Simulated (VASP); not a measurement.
A run of VASP 6.6.1 is set up as follows.

Contents of INCAR:

```
PREC = Accurate
ENCUT = 520
EDIFF = 1E-6
ISMEAR = -1
SIGMA = 0.05
LREAL = False
LASPH = True
NELM = 100
ALGO = Normal
ISIF = 2
LWAVE = False
LCHARG = False
LDIPOL = True
IDIPOL = 3
DIPOL = 0.5 0.5 0.500
NBANDS = 21
```

KPOINTS

```
Automatic mesh
0
Gamma
  7 7 1
```

The input POSCAR:

```
CdH
1.0
    4.2846017968      0.0000000000      0.0000000000
    0.0000000000      4.2846017968      0.0000000000
    0.0000000000      0.0000000000     17.1780000000
Cd H
2 2
Direct
    0.0000000000      0.0000000000      0.5000000000
    0.5000000000      0.5000000000      0.5000000000
    0.0000000000      0.5000000000      0.5342891748
    0.5000000000      0.0000000000      0.4657108252
```

Potentials or basis: VASP PAW LDA potentials, release 64 (Cd, H).

Run with:

```console
$ cat potpaw_LDA.64/Cd/POTCAR potpaw_LDA.64/H/POTCAR > POTCAR
$ mpirun -np 1 vasp_std > vasp.out
```

Estimate the band gap on the k mesh.

zero (bands 13 and 14 overlap by 2.66 eV).

Estimate the largest force.

0.143 eV/Å.

Forces on the atoms (eV/Å):
```
Cd   0.000  0.000  0.000
Cd   0.000  0.000  0.000
H    0.000  0.000 -0.143
H    0.000  0.000  0.143
```

Caveat: the cell differs from its parent crystal (plane stretched by 1.03).

The LDA single point behind this (4 atoms in its input) needed 89 s (wall time) on one MPI rank of virtual AMD Turin. The host was shared with other jobs.
